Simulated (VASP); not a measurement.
# Mg2C (Fm-3m) in VASP: a series of runs

Runs on Mg2C. Level: PBE. Tasks: single point.

Program: VASP 6.6.1. These are calculated values, not measurements. Logs are shortened: lines on timing, memory, paths and dates and some standing lists are left out, and cuts for length are marked.

### 1 The cell of the first run

The structure is cubic, space group Fm-3m (No. 225). Conventional cell: a = 5.422 Å, b = 5.422 Å, c = 5.422 Å, α = 90.00°, β = 90.00°, γ = 90.00°. C (site symmetry m-3m) has 8 Mg at 2.35 Å within 3.1 Å. Within 3.1 Å of Mg (site symmetry -43m) lie 4 C at 2.35 Å and 6 Mg at 2.71 Å.

### 2 Single point, PBE

File INCAR:

```
SYSTEM = Mg2C
  PREC = Accurate
  ENCUT = 840
  EDIFF = 1E-6
  ISMEAR = 1
  SIGMA = 0.5
  LREAL = .False.
  LASPH = .True.
  NELM = 120
  ALGO = Normal
  ISIF = 2
  LWAVE = .False.
  LCHARG = .False.
  GGA = PE
  NBANDS = 19
  GGA_COMPAT = .False.
```

File KPOINTS:

```
Automatic mesh
0
Gamma
  6 6 6
  0 0 0
```

File POSCAR:

```
Mg2C
1.0
    0.0000000000      2.7109426181      2.7109426181
    2.7109426181      0.0000000000      2.7109426181
    2.7109426181      2.7109426181      0.0000000000
C Mg
1 2
Direct
    0.0000000000      0.0000000000      0.0000000000
    0.2500000000      0.2500000000      0.2500000000
    0.7500000000      0.7500000000      0.7500000000
```

Potentials or basis: VASP PAW PBE potentials, release 64 (C, Mg_sv).

Started as:

```sh
$ cat potpaw_PBE.64/C/POTCAR potpaw_PBE.64/Mg_sv/POTCAR > POTCAR
$ mpirun -np 1 vasp_std > vasp.out
```

OUTCAR:

```text
SYSTEM = Mg2C
   PREC = Accurate
   ENCUT = 840
   EDIFF = 1E-6
   ISMEAR = 1
   LREAL = .False.
   LASPH = .True.
   NELM = 120
   ISIF = 2
   GGA = PE

 ion  position               nearest neighbor table
   1  0.000  0.000  0.000-
   2  0.250  0.250  0.250-
   3  0.750  0.750  0.750-

  LATTYP: Found a face centered cubic cell.
 ALAT       =     5.4218852362

  Lattice vectors:

 A1 = (   0.0000000000,   2.7109426181,   2.7109426181)
 A2 = (   2.7109426181,   0.0000000000,   2.7109426181)
 A3 = (   2.7109426181,   2.7109426181,   0.0000000000)

Analysis of symmetry for initial positions (statically):
=====================================================================
 Subroutine PRICEL returns:
 Original cell was already a primitive cell.

 Routine SETGRP: Setting up the symmetry group for a
 face centered cubic supercell.

 Subroutine GETGRP returns: Found 48 space group operations
 (whereof 48 operations were pure point group operations)
 out of a pool of 48 trial point group operations.

The static configuration has the point symmetry O_h .

Analysis of symmetry for dynamics (positions and initial velocities):
=====================================================================
 Subroutine PRICEL returns:
 Original cell was already a primitive cell.

 Routine SETGRP: Setting up the symmetry group for a
 face centered cubic supercell.

 Subroutine GETGRP returns: Found 48 space group operations
 (whereof 48 operations were pure point group operations)
 out of a pool of 48 trial point group operations.

The dynamic configuration has the point symmetry O_h .

 Subroutine INISYM returns: Found 48 space group operations
 (whereof 48 operations are pure point group operations),
 and found     1 'primitive' translations

----------------------------------------------------------------------------------------

                                     Primitive cell

  volume of cell :      39.8466

  direct lattice vectors                    reciprocal lattice vectors
     0.000000000  2.710942618  2.710942618    -0.184437692  0.184437692  0.184437692
     2.710942618  0.000000000  2.710942618     0.184437692 -0.184437692  0.184437692
     2.710942618  2.710942618  0.000000000     0.184437692  0.184437692 -0.184437692

  length of vectors
     3.833851817  3.833851817  3.833851817     0.319455454  0.319455454  0.319455454

  position of ions in fractional coordinates (direct lattice)
     0.000000000  0.000000000  0.000000000
     0.250000000  0.250000000  0.250000000
     0.750000000  0.750000000  0.750000000

  ion indices of the primitive-cell ions
   primitive index   ion index
                 1           1
                 2           2
                 3           3

----------------------------------------------------------------------------------------

 KPOINTS: Automatic mesh

Automatic generation of k-mesh.
 Grid dimensions read from file:
 generate k-points for:    6    6    6

 Generating k-lattice:

  Cartesian coordinates                     Fractional coordinates (reciprocal lattice)
    -0.030739615  0.030739615  0.030739615     0.166666667  0.000000000  0.000000000
     0.030739615 -0.030739615  0.030739615     0.000000000  0.166666667  0.000000000
     0.030739615  0.030739615 -0.030739615     0.000000000  0.000000000  0.166666667

  Length of vectors
     0.053242576  0.053242576  0.053242576

  Shift w.r.t. Gamma in fractional coordinates (k-lattice)
     0.000000000  0.000000000  0.000000000

 Subroutine IBZKPT returns following result:
 ===========================================

 Found     16 irreducible k-points:

 Following reciprocal coordinates:
            Coordinates               Weight
  0.000000  0.000000  0.000000      1.000000
  0.166667  0.000000  0.000000      8.000000
  0.333333  0.000000  0.000000      8.000000
  0.500000  0.000000  0.000000      4.000000
  0.166667  0.166667  0.000000      6.000000
  0.333333  0.166667  0.000000     24.000000
[... 8 lines left out ...]
 -0.333333  0.333333  0.166667     24.000000
 -0.333333  0.500000  0.166667     12.000000
   k-points           NKPTS =     16   k-points in BZ     NKDIM =     16   number of bands    NBANDS=     19
   number of dos      NEDOS =    301   number of ions     NIONS =      3
   total plane-waves  NPLWV =  46656
   dimension x,y,z NGX =    36 NGY =   36 NGZ =   36
   dimension x,y,z NGXF=    72 NGYF=   72 NGZF=   72
   ions per type =               1   2
   NGX,Y,Z   is equivalent  to a cutoff of  15.61, 15.61, 15.61 a.u.
   NGXF,Y,Z  is equivalent  to a cutoff of  31.22, 31.22, 31.22 a.u.
 SYSTEM =  Mg2C
   PREC   = accura    normal or accurate (medium, high low for compatibility)
   ISTART =      0    job   : 0-new  1-cont  2-samecut
   ICHARG =      2    charge: 1-file 2-atom 10-const
   ISPIN  =      1    spin polarized calculation?
   LNONCOLLINEAR =      F non collinear calculations
   LSORBIT =      F    spin-orbit coupling
   LASPH  =      T    aspherical Exc in radial PAW
   ENCUT  =  840.0 eV  61.74 Ry    7.86 a.u.   9.06  9.06  9.06*2*pi/ulx,y,z
   NELM   =    120;   NELMIN=  2; NELMDL= -5     # of ELM steps
   EDIFF  = 0.1E-05   stopping-criterion for ELM
   LREAL  =      F    real-space projection
   EDIFFG = 0.1E-04   stopping-criterion for IOM
   NSW    =      0    number of steps for IOM
   IBRION =     -1    ionic relax: 0-MD 1-quasi-New 2-CG
   NFREE  =      0    steps in history (QN), initial steepest desc. (CG)
   ISIF   =      2    stress and relaxation
   ISYM   =      2    0-nonsym 1-usesym 2-fastsym
   POTIM  = 0.5000    time-step for ionic-motion
   TEBEG  =    0.0;   TEEND  =   0.0 temperature during run
   PSTRESS=    0.0 pullay stress
   NELECT =      24.0000    total number of electrons
   NUPDOWN=      -1.0000    fix difference up-down
   EMIN   =  10.00;   EMAX   =-10.00  energy-range for DOS
   EFERMI =   0.00;   METHOD = LEGACY
   ISMEAR =     1;   SIGMA  =   0.50  broadening in eV -4-tet -1-fermi 0-gaus
   EFERMI_NEDOS =   21; number of points for ismear=-14 and -15
   IALGO  =     38    algorithm
   IMIX   =      4    mixing-type and parameters
     AMIX     =   0.40;   BMIX     =  1.00
     AMIX_MAG =   1.60;   BMIX_MAG =  1.00
  volume/ion in A,a.u.               =      13.28        89.63
  Fermi-wavevector in a.u.,A,eV,Ry     =   1.382552  2.612645 26.006870  1.911451
  Thomas-Fermi vector in A             =   2.507233
   LORBIT       =      0    0 simple, 1 ext, 2 COOP (PROOUT), +10 PAW based schemes
   GGA     = PE    functional components
   LHFCALC =     F    Hartree Fock is set to
   AEXX    =    0.0000 exact exchange contribution
   IVDW    =     0    specifies the selected vdW correction
   LEPSILON=     F    determine dielectric tensor
   LRPA    =     F    only Hartree local field effects (RPA)
 non-spin polarized calculation
 Methfessel and Paxton  Order N= 1 SIGMA  =   0.50
  energy-cutoff  :      840.00
  volume of cell :       39.85
 maximum number of plane-waves:      2229
   NGX = 19   NGY = 19   NGZ = 19

 number of electron      23.9999992 magnetization

 Free energy of the ion-electron system (eV)
  ---------------------------------------------------
  ext. energy  EPLUGINS =         0.00000000
  ---------------------------------------------------
  free energy    TOTEN  =       -11.45274288 eV

  energy without entropy =      -11.47332008  energy(sigma->0) =      -11.45960195

 E-fermi :   3.6970     XC(G=0): -10.2316

 val. band max:        3.5024615081   @ k =   0.0000   0.0000   0.0000
 cond. band min:       4.2408452424   @ k =   0.5000   0.5000   0.0000
 fundamental gap:      0.7383837343
 Fermi energy:         3.6970094857

 k-point     1 :       0.0000    0.0000    0.0000
  band No.  band energies     occupation
      1     -71.0926      2.00000
      2     -71.0643      2.00000
      3     -37.8754      2.00000
      4     -37.8754      2.00000
      5     -37.8754      2.00000
      6     -37.8001      2.00000
[... 11 lines left out ...]
     18      13.1732     -0.00000
     19      14.1664      0.00000

 k-point     2 :       0.1667    0.0000    0.0000
  band No.  band energies     occupation
      1     -71.0903      2.00000
      2     -71.0661      2.00000
      3     -37.8714      2.00000
      4     -37.8705      2.00000
      5     -37.8705      2.00000
      6     -37.8063      2.00000
[... 11 lines left out ...]
     18      11.9674     -0.00000
     19      13.6662     -0.00000

 k-point     3 :       0.3333    0.0000    0.0000
  band No.  band energies     occupation
      1     -71.0851      2.00000
      2     -71.0714      2.00000
      3     -37.8601      2.00000
      4     -37.8572      2.00000
      5     -37.8572      2.00000
      6     -37.8225      2.00000
[... 11 lines left out ...]
     18      13.2357     -0.00000
     19      13.9351      0.00000

 k-point     4 :       0.5000    0.0000    0.0000
  band No.  band energies     occupation
      1     -71.0781      2.00000
      2     -71.0781      2.00000
      3     -37.8432      2.00000
      4     -37.8417      2.00000
      5     -37.8389      2.00000
      6     -37.8389      2.00000
[... 11 lines left out ...]
     18      15.0137      0.00000
     19      15.0137      0.00000

 k-point     5 :       0.1667    0.1667    0.0000
  band No.  band energies     occupation
      1     -71.0899      2.00000
      2     -71.0667      2.00000
      3     -37.8785      2.00000
      4     -37.8785      2.00000
      5     -37.8524      2.00000
      6     -37.8255      2.00000
[... 11 lines left out ...]
     18      13.7095      0.00000
     19      15.2133      0.00000
[... 158 lines left out ...]
      2     -71.0734      2.00000
      3     -37.9015      2.00000
      4     -37.8878      2.00000
      5     -37.8878      2.00000
      6     -37.7912      2.00000
[... 11 lines left out ...]
     18      16.8616      0.00000
     19      17.2642      0.00000

 k-point    14 :       0.5000    0.3333    0.1667
  band No.  band energies     occupation
      1     -71.0828      2.00000
      2     -71.0735      2.00000
      3     -37.8881      2.00000
      4     -37.8731      2.00000
      5     -37.8609      2.00000
      6     -37.8180      2.00000
[... 11 lines left out ...]
     18      14.8259      0.00000
     19      17.4204      0.00000

 k-point    15 :      -0.3333    0.3333    0.1667
  band No.  band energies     occupation
      1     -71.0782      2.00000
      2     -71.0782      2.00000
      3     -37.8878      2.00000
      4     -37.8866      2.00000
      5     -37.8397      2.00000
      6     -37.8397      2.00000
[... 11 lines left out ...]
     18      13.8936      0.00000
     19      18.2158      0.00000

 k-point    16 :      -0.3333    0.5000    0.1667
  band No.  band energies     occupation
      1     -71.0805      2.00000
      2     -71.0758      2.00000
      3     -37.8981      2.00000
      4     -37.8912      2.00000
      5     -37.8638      2.00000
      6     -37.8154      2.00000
[... 11 lines left out ...]
     18      14.7592      0.00000
     19      18.3510      0.00000

------------------------ aborting loop because EDIFF is reached ----------------------------------------

  FORCE on cell =-STRESS in cart. coord.  units (eV):
  Direction    XX          YY          ZZ          XY          YZ          ZX
  --------------------------------------------------------------------------------------
  -------------------------------------------------------------------------------------
  Total        0.4205450      0.4205450      0.4205450     -0.0000000      0.0000000     -0.0000000
  in kB       16.9095505     16.9095505     16.9095505     -0.0000000      0.0000000     -0.0000000
  external PRESSURE =      16.9095505 kB  Pullay stress =       0.0000000 kB

 VOLUME and BASIS-vectors are now :
 -----------------------------------------------------------------------------
  energy-cutoff  :      840.00
  volume of cell :       39.85
      direct lattice vectors                 reciprocal lattice vectors
     0.000000000  2.710942618  2.710942618    -0.184437692  0.184437692  0.184437692
     2.710942618  0.000000000  2.710942618     0.184437692 -0.184437692  0.184437692
     2.710942618  2.710942618  0.000000000     0.184437692  0.184437692 -0.184437692

 POSITION                                       TOTAL-FORCE (eV/Angst)
 -----------------------------------------------------------------------------------
      0.00000      0.00000      0.00000         0.000000      0.000000     -0.000000
      1.35547      1.35547      1.35547        -0.000000      0.000000      0.000000
      4.06641      4.06641      4.06641         0.000000     -0.000000     -0.000000
 -----------------------------------------------------------------------------------
    total drift:                                0.000000      0.000000      0.000000

  FREE ENERGIE OF THE ION-ELECTRON SYSTEM (eV)
  ---------------------------------------------------
  free  energy   TOTEN  =       -11.4527428775 eV

  energy  without entropy=      -11.4733200838  energy(sigma->0) =      -11.45960195
```

Wall time 17 s (1 thread of AMD EPYC 7R13 (Zen 3), shared host); peak memory 0.17 GiB.

Results:

| Item | Value |
| --- | --- |
| Free energy | -11.4527 eV |
| Pressure | 1.7 GPa |
| Band gap on the k mesh | 0.74 eV (least direct gap 1.50 eV) |

Levels at points of the mesh, in eV from the valence-band top:
| k point | band 10 | band 11 | band 12 | band 13 | band 14 | band 15 |
| --- | --- | --- | --- | --- | --- | --- |
| (0.00, 0.00, 0.00) | 0.00 | 0.00 | 0.00 | 1.50 | 6.61 | 6.61 |
| (0.50, 0.00, 0.00) | -4.73 | -0.42 | -0.42 | 3.46 | 5.62 | 5.62 |
| (0.50, 0.50, 0.00) | -4.04 | -1.52 | -1.52 | 0.74 | 4.13 | 9.01 |

Caveat: the structure was generated, so it needn't be the stable form of Mg2C; semilocal functionals underestimate gaps, and a narrow one can read as zero.

### 3 Single point, PBE

File INCAR:

```
  ALGO = Normal
  EDIFF = 1E-6
  ENCUT = 840
  GGA = PE
  GGA_COMPAT = False
  ISIF = 2
  ISMEAR = -1
  LASPH = True
  LCHARG = True
  LELF = True
  LREAL = False
  LVHAR = True
  LWAVE = False
  NBANDS = 19
  NELM = 120
  PREC = Accurate
  SIGMA = 0.2
```

File KPOINTS:

```
k-points
0
Gamma
  6 6 6
```

POSCAR is that of step 2.

Potentials or basis: VASP PAW PBE potentials, release 64 (C, Mg_sv).

Started as:

```sh
$ cat potpaw_PBE.64/C/POTCAR potpaw_PBE.64/Mg_sv/POTCAR > POTCAR
$ mpirun -np 1 vasp_std > vasp.out
```

Wall time 31 s (1 thread of Intel Xeon Platinum 8488C (Sapphire Rapids), shared host); peak memory 0.2 GiB.

The run converged. Its results:

| Property | Result |
| --- | --- |
| Free energy | -11.4668 eV |
| Pressure | 1.7 GPa |
| Band gap on the k mesh | 0.75 eV (least direct gap 1.50 eV) |

Levels at points of the mesh, in eV from the valence-band top:
| k point | band 10 | band 11 | band 12 | band 13 | band 14 | band 15 |
| --- | --- | --- | --- | --- | --- | --- |
| (0.00, 0.00, 0.00) | 0.00 | 0.00 | 0.00 | 1.50 | 6.62 | 6.62 |
| (0.50, 0.00, 0.00) | -4.73 | -0.42 | -0.42 | 3.46 | 5.63 | 5.63 |
| (0.50, 0.50, 0.00) | -4.03 | -1.52 | -1.52 | 0.75 | 4.14 | 9.01 |

Caveat: the structure was generated, so it needn't be the stable form of Mg2C; semilocal functionals underestimate gaps, and a narrow one can read as zero. A k mesh can miss the band edges.
